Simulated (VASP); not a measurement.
Runs of VASP 6.6.1 on Ge. It takes space group Cmcm (No. 63, orthorhombic). The conventional cell has a = 2.976 Å, b = 5.189 Å, c = 4.728 Å, α = 90.00°, β = 90.00°, γ = 90.00°. Within 3.9 Å of Ge (site symmetry m2m) lie 12 Ge at 2.92 to 2.99 Å. This isn't the form of Ge at room conditions, which is diamond.

| k mesh | gap on the mesh (eV) | pressure (GPa) | largest force (eV/Å) |
| --- | --- | --- | --- |
| 4 × 4 × 2 | none | (a) | 0.01 |
| 3 × 3 × 2 | none | -6.6 | 0.02 |
| 11 × 11 × 6 | none | -1.3 | - |
| 9 × 9 × 5 | none | (b) | - |
| 5 × 5 × 3 | none | -0.4 | 0.01 |
| 7 × 7 × 4 | none | -0.3 | 0.01 |

Alike in all rows: task single point; level LDA; potentials or basis VASP PAW LDA potentials, release 64 (Ge_d); no spin polarisation; cell as given; cutoff (eV) 500; smearing fermi-dirac 0.1 eV.

Problem. Fill in the values left out.

Solution. (a) -5.1; (b) -1.9.

Caveats: some runs use coarse meshes; the stress differs along the axes, from -3 to 3 GPa (at least some runs).

A k mesh can miss the band edges, and the runs leave out spin-orbit coupling on Ge.

A gap of «none» marks levels without a gap at the run's occupations.

Time and hardware: 6 timed runs behind this (LDA single point; inputs of 2 atoms) took 2.7 to 75 s of wall time each (median 12 s), on one MPI rank of Intel Xeon 8481C. Launch command: `mpirun -np 1 vasp_std > vasp.out`. The hosts were shared with other jobs.
